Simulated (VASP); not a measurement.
Cu: single point with r2SCAN

Cu:

```xyz
1
Lattice="-0.7511 1.5022 1.5022 1.5022 -0.7511 1.5022 1.5022 1.5022 -0.7511" Properties=species:S:1:pos:R:3 pbc="T T T"
Cu    0.0000    0.0000    0.0000
```

This isn't the form of Cu at room conditions, which is fcc.

This cell differs from its parent crystal: ratio of the length along [111] to the lengths across it x 0.5, volume and fractional coordinates fixed.

```
Program                : VASP 6.6.1
Task                   : single point
Functional             : r2SCAN
Potentials or basis    : VASP PAW PBE potentials, release 64 (Cu)
Cutoff                 : 520 eV
k mesh                 : 32 × 32 × 32
Occupations            : gaussian, width 0.15 eV
Spin                   : no spin polarisation
Dipole correction      : no
Further INCAR settings : ALGO = Normal; EDIFF = 1e-07; NBANDS = 12
```

```
Pressure               : 26.5 GPa
Band gap on the k mesh : zero (an odd number of electrons rules out a gap without spin polarisation)
```

Levels at points of the mesh, in eV from the Fermi level:
```csv
k point,band 3,band 4,band 5,band 6,band 7,band 8
"(0.00, 0.00, 0.00)",-4.87,-1.51,-1.51,-1.51,20.69,20.69
"(0.50, 0.00, 0.00)",-2.56,-2.56,-2.02,-1.42,2.90,26.17
"(0.50, 0.50, 0.00)",-2.35,-2.35,-0.73,4.88,4.88,11.35
"(0.50, 0.50, 0.50)",-4.51,-0.68,-0.68,12.13,12.13,12.13
```

Wall time 4.8 min on 1 thread of Intel(R) Xeon(R) 6975P-C (Granite Rapids) (shared host), peak memory 0.23 GiB.

Caveat: the cell stands under pressure; the PAW data sets were made with another functional, which shifts forces and pressure a little.
